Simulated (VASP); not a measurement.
Wanted: the native input for a VASP 6.6.1 run.

* Task: single point
* Functional: PBE
* Potentials or basis: VASP PAW PBE potentials, release 64 (Ga_d, P, As)
* Cutoff: 520 eV
* k mesh: 4 × 4 × 2
* Occupations: gaussian, width 0.1 eV
* Spin: no spin polarisation
* Dipole correction: no
* Further INCAR settings: ALGO = Normal; EDIFF = 1e-06; NBANDS = 46

The structure of Ga4As3P lies in POSCAR:

```
Ga4As3P
1.0
    3.8849205900      0.0000000000      0.0000000000
    0.0000000000      3.8849205900      0.0000000000
    0.0000000000      0.0000000000     10.9882147800
Ga P As
4 1 3
Direct
    0.5000000000      0.0000000000      0.6250000000
    0.0000000000      0.5000000000      0.8750000000
    0.5000000000      0.0000000000      0.1250000000
    0.0000000000      0.5000000000      0.3750000000
    0.0000000000      0.0000000000      0.5000000000
    0.0000000000      0.0000000000      0.0000000000
    0.5000000000      0.5000000000      0.2500000000
    0.5000000000      0.5000000000      0.7500000000
```

The input as run:

INCAR

```
SYSTEM = Ga4As3P
PREC     = Accurate       ! precision mode
ENCUT    = 520            ! plane-wave cutoff, eV
EDIFF    = 1E-6           ! SCF threshold, eV
ISMEAR   = 0              ! smearing method
SIGMA    = 0.1            ! smearing width, eV
LREAL    = .False.        ! projectors in reciprocal space
LASPH    = .True.         ! aspherical terms in the spheres
NELM     = 80             ! most SCF steps
ALGO     = Normal         ! electronic algorithm
ISIF     = 2              ! what is computed and relaxed
LWAVE    = .False.        ! write WAVECAR
LCHARG   = .False.        ! write CHGCAR
GGA      = PE             ! functional
NBANDS   = 46             ! bands
```

KPOINTS

```
regular mesh
0
Gamma
  4 4 2
  0 0 0
```

Potentials or basis: VASP PAW PBE potentials, release 64 (Ga_d, P, As).

Run with:

```sh
$ cat potpaw_PBE.64/Ga_d/POTCAR potpaw_PBE.64/P/POTCAR potpaw_PBE.64/As/POTCAR > POTCAR
$ mpirun -np 1 vasp_std > vasp.out
```

Results of the run:

* Pressure: 8.8 GPa
* Largest force: 0.850 eV/Å
* Band gap on the k mesh: 1.29 eV

Caveat: the cell stands under pressure.

Run time: 45 s on 1 thread of Intel(R) Xeon(R) 6975P-C (Granite Rapids), with other jobs on the host, peak memory 0.29 GiB.
